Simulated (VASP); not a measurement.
# CuSnO (P-6m2) in VASP: relaxation of cell and atoms with PBE

Aim: the relaxation of cell and atoms of CuSnO with PBE.

Everything below comes from runs of VASP 6.6.1. Logs are shortened: lines on timing, memory, paths and dates and some standing lists are left out, and cuts for length are marked.

## 1. The cell of the first run

The structure is hexagonal, space group P-6m2 (No. 187). Conventional cell: a = 4.337 Å, b = 4.337 Å, c = 4.085 Å, α = 90.00°, β = 90.00°, γ = 120.00°. Cu (site symmetry -6m2) has 2 O at 2.04 Å within 2.7 Å. Sn (site symmetry -6m2) has 3 O at 2.50 Å and 6 Cu at 3.23 Å within 3.3 Å. O (site symmetry -6m2) has 2 Cu at 2.04 Å and 3 Sn at 2.50 Å within 2.7 Å.

The cell was generated, and may not be a known phase.

## 2. Relaxation of cell and atoms, PBE, collinear spin

The input, INCAR:

```
SYSTEM = CuSnO
ALGO = Normal
EDIFF = 1E-7
EDIFFG = -0.04
ENCUT = 600
GGA = PE
GGA_COMPAT = .False.
IBRION = 2
ISIF = 3
ISMEAR = 0
ISPIN = 2
LASPH = .True.
LCHARG = .False.
LMAXMIX = 4
LORBIT = 11
LREAL = .False.
LWAVE = .False.
MAGMOM = 1 0 0
NELM = 200
NELMIN = 4
NSW = 90
PREC = Accurate
SIGMA = 0.1
```

The input, KPOINTS:

```
k-points
0
Gamma
  6 6 4
  0 0 0
```

The input, POSCAR:

```
CuSnO
1.0
    4.3369462400      0.0000000000      0.0000000000
   -2.1684731200      3.7559056200      0.0000000000
    0.0000000000      0.0000000000      4.0853618100
Cu Sn O
1 1 1
Direct
    0.6666666700      0.3333333300      0.0000000000
    0.0000000000      0.0000000000      0.5000000000
    0.6666666700      0.3333333300      0.5000000000
```

Potentials or basis: VASP PAW PBE potentials, release 64 (Cu, Sn_d, O).

The run is started by

```console
$ cat potpaw_PBE.64/Cu/POTCAR potpaw_PBE.64/Sn_d/POTCAR potpaw_PBE.64/O/POTCAR > POTCAR
$ mpirun -np 1 vasp_std > vasp.out
```

OUTCAR:

```text
SYSTEM = CuSnO
   EDIFF = 1E-7
   EDIFFG = -0.04
   ENCUT = 600
   GGA = PE
   IBRION = 2
   ISIF = 3
   ISMEAR = 0
   ISPIN = 2
   LASPH = .True.
   LORBIT = 11
   LREAL = .False.
   NELM = 200
   NELMIN = 4
   NSW = 90
   PREC = Accurate

 ion  position               nearest neighbor table
   1  0.667  0.333  0.000-   3 2.04   3 2.04   2 3.23   2 3.23   2 3.23   2 3.23   2 3.23   2 3.23

   2  0.000  0.000  0.500-   3 2.50   3 2.50   3 2.50   1 3.23   1 3.23   1 3.23   1 3.23   1 3.23
                             1 3.23
   3  0.667  0.333  0.500-   1 2.04   1 2.04   2 2.50   2 2.50   2 2.50

  LATTYP: Found a hexagonal cell.
 ALAT       =     4.3369462400
 C/A-ratio  =     0.9419904200

  Lattice vectors:

 A1 = (   4.3369462400,   0.0000000000,   0.0000000000)
 A2 = (  -2.1684731200,   3.7559056200,   0.0000000000)
 A3 = (   0.0000000000,   0.0000000000,   4.0853618100)

Analysis of symmetry for initial positions (statically):
=====================================================================
 Subroutine PRICEL returns:
 Original cell was already a primitive cell.

 Routine SETGRP: Setting up the symmetry group for a
 hexagonal supercell.

 Subroutine GETGRP returns: Found 12 space group operations
 (whereof 12 operations were pure point group operations)
 out of a pool of 24 trial point group operations.

The static configuration has the point symmetry D_3h.

Analysis of symmetry for dynamics (positions and initial velocities):
=====================================================================
 Subroutine PRICEL returns:
 Original cell was already a primitive cell.

 Routine SETGRP: Setting up the symmetry group for a
 hexagonal supercell.

 Subroutine GETGRP returns: Found 12 space group operations
 (whereof 12 operations were pure point group operations)
 out of a pool of 24 trial point group operations.

The dynamic configuration has the point symmetry D_3h.

Analysis of structural, dynamic, and magnetic symmetry:
=====================================================================
 Subroutine PRICEL returns:
 Original cell was already a primitive cell.

 Routine SETGRP: Setting up the symmetry group for a
 hexagonal supercell.

 Subroutine GETGRP returns: Found 12 space group operations
 (whereof 12 operations were pure point group operations)
 out of a pool of 24 trial point group operations.

The overall configuration has the point symmetry D_3h.

 Subroutine INISYM returns: Found 12 space group operations
 (whereof 12 operations are pure point group operations),
 and found     1 'primitive' translations

----------------------------------------------------------------------------------------

                                     Primitive cell

  volume of cell :      66.5471

  direct lattice vectors                    reciprocal lattice vectors
     4.336946240  0.000000000  0.000000000     0.230576988  0.133123686  0.000000000
    -2.168473120  3.755905620  0.000000000     0.000000000  0.266247372  0.000000000
     0.000000000  0.000000000  4.085361810     0.000000000  0.000000000  0.244776362

  length of vectors
     4.336946240  4.336946241  4.085361810     0.266247372  0.266247372  0.244776362

  position of ions in fractional coordinates (direct lattice)
     0.666666670  0.333333330  0.000000000
     0.000000000  0.000000000  0.500000000
     0.666666670  0.333333330  0.500000000

  ion indices of the primitive-cell ions
   primitive index   ion index
                 1           1
                 2           2
                 3           3

----------------------------------------------------------------------------------------

 KPOINTS: k-points

Automatic generation of k-mesh.
 Grid dimensions read from file:
 generate k-points for:    6    6    4

 Generating k-lattice:

  Cartesian coordinates                     Fractional coordinates (reciprocal lattice)
     0.038429498  0.022187281  0.000000000     0.166666667  0.000000000  0.000000000
     0.000000000  0.044374562  0.000000000     0.000000000  0.166666667  0.000000000
     0.000000000  0.000000000  0.061194090     0.000000000  0.000000000  0.250000000

  Length of vectors
     0.044374562  0.044374562  0.061194090

  Shift w.r.t. Gamma in fractional coordinates (k-lattice)
     0.000000000  0.000000000  0.000000000

 Subroutine IBZKPT returns following result:
 ===========================================

 Found     21 irreducible k-points:

 Following reciprocal coordinates:
            Coordinates               Weight
  0.000000  0.000000  0.000000      1.000000
  0.166667  0.000000  0.000000      6.000000
  0.333333  0.000000  0.000000      6.000000
  0.500000 -0.000000  0.000000      3.000000
  0.166667  0.166667  0.000000      6.000000
  0.333333  0.166667  0.000000     12.000000
[... 13 lines left out ...]
  0.333333  0.166667  0.500000     12.000000
  0.333333  0.333333  0.500000      2.000000
   k-points           NKPTS =     21   k-points in BZ     NKDIM =     21   number of bands    NBANDS=     20
   number of dos      NEDOS =    301   number of ions     NIONS =      3
   total plane-waves  NPLWV =  46656
   dimension x,y,z NGX =    36 NGY =   36 NGZ =   36
   dimension x,y,z NGXF=    72 NGYF=   72 NGZF=   72
   ions per type =               1   1   1
   NGX,Y,Z   is equivalent  to a cutoff of  13.80, 13.80, 14.65 a.u.
   NGXF,Y,Z  is equivalent  to a cutoff of  27.60, 27.60, 29.30 a.u.
 SYSTEM =  CuSnO
   PREC   = accura    normal or accurate (medium, high low for compatibility)
   ISTART =      0    job   : 0-new  1-cont  2-samecut
   ICHARG =      2    charge: 1-file 2-atom 10-const
   ISPIN  =      2    spin polarized calculation?
   LNONCOLLINEAR =      F non collinear calculations
   LSORBIT =      F    spin-orbit coupling
   LASPH  =      T    aspherical Exc in radial PAW
   ENCUT  =  600.0 eV  44.10 Ry    6.64 a.u.   8.66  8.66  8.16*2*pi/ulx,y,z
   NELM   =    200;   NELMIN=  4; NELMDL= -5     # of ELM steps
   EDIFF  = 0.1E-06   stopping-criterion for ELM
   LREAL  =      F    real-space projection
   EDIFFG = -.4E-01   stopping-criterion for IOM
   NSW    =     90    number of steps for IOM
   IBRION =      2    ionic relax: 0-MD 1-quasi-New 2-CG
   NFREE  =      1    steps in history (QN), initial steepest desc. (CG)
   ISIF   =      3    stress and relaxation
   ISYM   =      2    0-nonsym 1-usesym 2-fastsym
   POTIM  = 0.5000    time-step for ionic-motion
   TEBEG  =    0.0;   TEEND  =   0.0 temperature during run
   PSTRESS=    0.0 pullay stress
   NELECT =      31.0000    total number of electrons
   NUPDOWN=      -1.0000    fix difference up-down
   EMIN   =  10.00;   EMAX   =-10.00  energy-range for DOS
   EFERMI =   0.00;   METHOD = LEGACY
   ISMEAR =     0;   SIGMA  =   0.10  broadening in eV -4-tet -1-fermi 0-gaus
   EFERMI_NEDOS =   21; number of points for ismear=-14 and -15
   IALGO  =     38    algorithm
   IMIX   =      4    mixing-type and parameters
     AMIX     =   0.40;   BMIX     =  1.00
     AMIX_MAG =   1.60;   BMIX_MAG =  1.00
  volume/ion in A,a.u.               =      22.18       149.69
  Fermi-wavevector in a.u.,A,eV,Ry     =   1.269070  2.398195 21.912716  1.610539
  Thomas-Fermi vector in A             =   2.402131
   LORBIT       =     11    0 simple, 1 ext, 2 COOP (PROOUT), +10 PAW based schemes
   GGA     = PE    functional components
   LHFCALC =     F    Hartree Fock is set to
   AEXX    =    0.0000 exact exchange contribution
   IVDW    =     0    specifies the selected vdW correction
   LEPSILON=     F    determine dielectric tensor
   LRPA    =     F    only Hartree local field effects (RPA)
 conjugate gradient relaxation of ions
 spin polarized calculation
 Gauss-broadening in eV      SIGMA  =   0.10
  energy-cutoff  :      600.00
  volume of cell :       66.55
 maximum number of plane-waves:      2256
 NGX is ok and might be reduce to    36
   NGX = 17   NGY = 17   NGZ = 17

--------------------------------------- Ionic step        1  -------------------------------------------

 number of electron      30.9999996 magnetization       0.0010584

 Free energy of the ion-electron system (eV)
  ---------------------------------------------------
  ext. energy  EPLUGINS =         0.00000000
  ---------------------------------------------------
  free energy    TOTEN  =       -13.08441883 eV

  energy without entropy =      -13.07191408  energy(sigma->0) =      -13.07816645

------------------------ aborting loop because EDIFF is reached ----------------------------------------

  FORCE on cell =-STRESS in cart. coord.  units (eV):
  Direction    XX          YY          ZZ          XY          YZ          ZX
  --------------------------------------------------------------------------------------
  -------------------------------------------------------------------------------------
  Total       -1.6488962     -1.6488962     -5.2033637      0.0000000     -0.0000000      0.0000000
  in kB      -39.6985524    -39.6985525   -125.2753242      0.0000000     -0.0000000      0.0000000
  external PRESSURE =     -68.2241430 kB  Pullay stress =       0.0000000 kB
[... 104 lines left out ...]
 number of electron      30.9999999 magnetization      -0.0000000

 number of electron      30.9999999 magnetization       0.0000000

 E-fermi :   5.4640     XC(G=0):  -9.6934

 val. band max:        5.4197083536   @ k =   0.3333   0.3333   0.0000
 cond. band min:       5.5161281125   @ k =   0.3333   0.0000   0.2500
 fundamental gap:      0.0964197589
 Fermi energy:         5.4640376884

 spin component 1

 k-point     1 :       0.0000    0.0000    0.0000
  band No.  band energies     occupation
      1     -16.5213      1.00000
      2     -16.5213      1.00000
      3     -16.5057      1.00000
      4     -16.4303      1.00000
      5     -16.4303      1.00000
      6     -14.2042      1.00000
[... 459 lines left out ...]
      6     -13.7618      1.00000
[... 12 lines left out ...]
     19       8.2924      0.00000
     20      10.1586      0.00000
 Fermi energy:         5.4640376884

 spin component 2

 k-point     1 :       0.0000    0.0000    0.0000
  band No.  band energies     occupation
      1     -16.5213      1.00000
      2     -16.5213      1.00000
      3     -16.5057      1.00000
      4     -16.4303      1.00000
      5     -16.4303      1.00000
      6     -14.2042      1.00000
[... 549 lines left out ...]
 number of electron      31.0000005 magnetization      -0.0000000

 number of electron      31.0000005 magnetization       0.0000001

 Free energy of the ion-electron system (eV)
  ---------------------------------------------------
  ext. energy  EPLUGINS =         0.00000000
  ---------------------------------------------------
  free energy    TOTEN  =       -13.33366193 eV

  energy without entropy =      -13.32006132  energy(sigma->0) =      -13.32686162

 E-fermi :   5.3583     XC(G=0):  -9.6212

 val. band max:        5.3140361419   @ k =   0.3333   0.1667   0.2500
 cond. band min:       5.4133588411   @ k =   0.3333   0.0000   0.2500
 fundamental gap:      0.0993226993
 Fermi energy:         5.3582500257

 spin component 1

 k-point     1 :       0.0000    0.0000    0.0000
  band No.  band energies     occupation
      1     -16.6590      1.00000
      2     -16.6590      1.00000
      3     -16.6364      1.00000
      4     -16.5708      1.00000
      5     -16.5708      1.00000
      6     -14.2942      1.00000
[... 459 lines left out ...]
      6     -13.8495      1.00000
[... 12 lines left out ...]
     19       8.1226      0.00000
     20      10.1400      0.00000
 Fermi energy:         5.3582500257

 spin component 2

 k-point     1 :       0.0000    0.0000    0.0000
  band No.  band energies     occupation
      1     -16.6590      1.00000
      2     -16.6590      1.00000
      3     -16.6364      1.00000
      4     -16.5708      1.00000
      5     -16.5708      1.00000
      6     -14.2942      1.00000
[... 502 lines left out ...]
  FREE ENERGIE OF THE ION-ELECTRON SYSTEM (eV)
  ---------------------------------------------------
  free  energy   TOTEN  =       -13.3336619300 eV

  energy  without entropy=      -13.3200613197  energy(sigma->0) =      -13.32686162

 reached required accuracy - stopping structural energy minimisation

 total charge

# of ion       s       p       d       tot
------------------------------------------
    1        0.396   0.299   9.226   9.920
    2        1.354   0.676   9.990  12.021
    3        1.585   3.364   0.000   4.949
--------------------------------------------------
tot          3.335   4.339  19.216  26.890

 magnetization (x)

# of ion       s       p       d       tot
------------------------------------------
    1        0.000   0.000   0.000   0.000
    2       -0.000   0.000   0.000   0.000
    3        0.000   0.000   0.000   0.000
--------------------------------------------------
tot         -0.000   0.000   0.000   0.000
```

Wall time 8.1 min (1 thread of Oxide Virtual Turin-like, shared host); peak memory 0.26 GiB.

What came out:

| Quantity | Value |
| --- | --- |
| Free energy | -13.3337 eV |
| Relaxed volume | 20.04 Å³/atom |
| Relaxed cell | a = 4.289 Å, b = 4.289 Å, c = 3.772 Å, α = 90.00°, β = 90.00°, γ = 120.00° |
| Space group after relaxing (to 0.1 Å) | P-6m2 (No. 187) |
| Energy gained by relaxing | 83.1 meV/atom |
| Ionic steps | 6 |
| Pressure after relaxing | 0.0 GPa |
| Net moment | 0.00 μB per cell |
| Valence electrons inside the program's atomic spheres | Cu 9.92; Sn 12.02; O 4.95 |

Step by step:
| step | energy change (eV) | largest force (eV/Å) | pressure (GPa) | volume (Å³) |
| --- | --- | --- | --- | --- |
| 1 | 0.0000 | 0.0000 | -6.82 | 66.55 |
| 2 | -0.2327 | 0.0000 | 2.59 | 57.79 |
| 3 | -0.2452 | 0.0000 | 0.40 | 59.18 |
| 4 | -0.2451 | 0.0000 | 0.21 | 59.32 |
| 5 | -0.2479 | 0.0000 | 0.10 | 59.65 |
| 6 | -0.2492 | 0.0000 | 0.00 | 60.11 |

Final structure:
```xyz
3
Lattice="4.2895 0.0000 0.0000 -2.1447 3.7148 0.0000 0.0000 0.0000 3.7722" Properties=species:S:1:pos:R:3 pbc="T T T"
Cu    2.1447    1.2383    0.0000
Sn    0.0000    0.0000    1.8861
O     2.1447    1.2383    1.8861
```

Caveat: the k points lie up to 0.42 Å⁻¹ apart in the final cell; spin-orbit coupling is left out, which moves the levels of the heavy elements.
